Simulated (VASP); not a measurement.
# MnB5: single point with PBE

Crystal: MnB5.

```
Mn B
1.0
    -2.35872    2.35872    2.37975
     2.35872   -2.35872    2.37975
     2.35872    2.35872   -2.37975
Mn B
1 5
Direct
  0.00000 0.00000 0.00000
  0.50000 0.50000 0.00000
  0.50000 0.83599 0.33599
  0.50000 0.16401 0.66401
  0.16401 0.50000 0.66401
  0.83599 0.50000 0.33599
```

The cell was generated, and may not be a known phase.

| Quantity | Value |
| --- | --- |
| Program | VASP 6.6.1 |
| Task | single point |
| Functional | PBE |
| Potentials or basis | VASP PAW PBE potentials, release 64 (Mn_pv, B) |
| Cutoff | 500 eV |
| k mesh | 5 × 5 × 5 |
| Occupations | gaussian, width 0.2 eV |
| Spin | collinear spin, ferromagnetic start |
| Starting moments | [4.0, 0.0, 0.0, 0.0, 0.0, 0.0] μB |
| Dipole correction | no |
| Further INCAR settings | ALGO = Normal; EDIFF = 1e-06; NBANDS = 27 |

The pressure is -10.1 GPa and the largest force is 0.636 eV/Å. The band gap on the k mesh is zero (filled and empty bands overlap). The net moment is 0.00 μB per cell and the valence electrons inside the program's atomic spheres are Mn 11.58; B 2.39, 1.86 (each value once).

Forces in eV/Å, atoms in the order of the input:
```
Mn   0.000  0.000  0.000
B    0.000  0.000  0.000
B   -0.636  0.000  0.000
B    0.636  0.000  0.000
B    0.000  0.636  0.000
B    0.000 -0.636  0.000
```

Stress tensor (GPa, compression positive):
```
 -7.70   0.00   0.00
  0.00  -7.70   0.00
  0.00   0.00 -14.83
```

Levels at points of the mesh, in eV from the Fermi level:
Spin up:
| k point | band 11 | band 12 | band 13 | band 14 | band 15 | band 16 | band 17 | band 18 |
| --- | --- | --- | --- | --- | --- | --- | --- | --- |
| (0.00, 0.00, 0.00) | -1.97 | -1.88 | -1.88 | -0.79 | -0.79 | -0.17 | 0.77 | 2.60 |
Spin down:
```csv
k point,band 10,band 11,band 12,band 13,band 14,band 15,band 16,band 17,band 18,band 19
"(0.00, 0.00, 0.00)",-3.04,-1.97,-1.88,-1.88,-0.79,-0.79,-0.17,0.77,2.60,3.34
```

Run time: 3.7 min on 1 thread of Intel Xeon 8481C (shared host), peak memory 0.2 GiB.

Caveat: the k points lie up to 0.38 Å⁻¹ apart, too coarse for converged energies and pressures of a metal; the moments typed at the start vanished in this run.
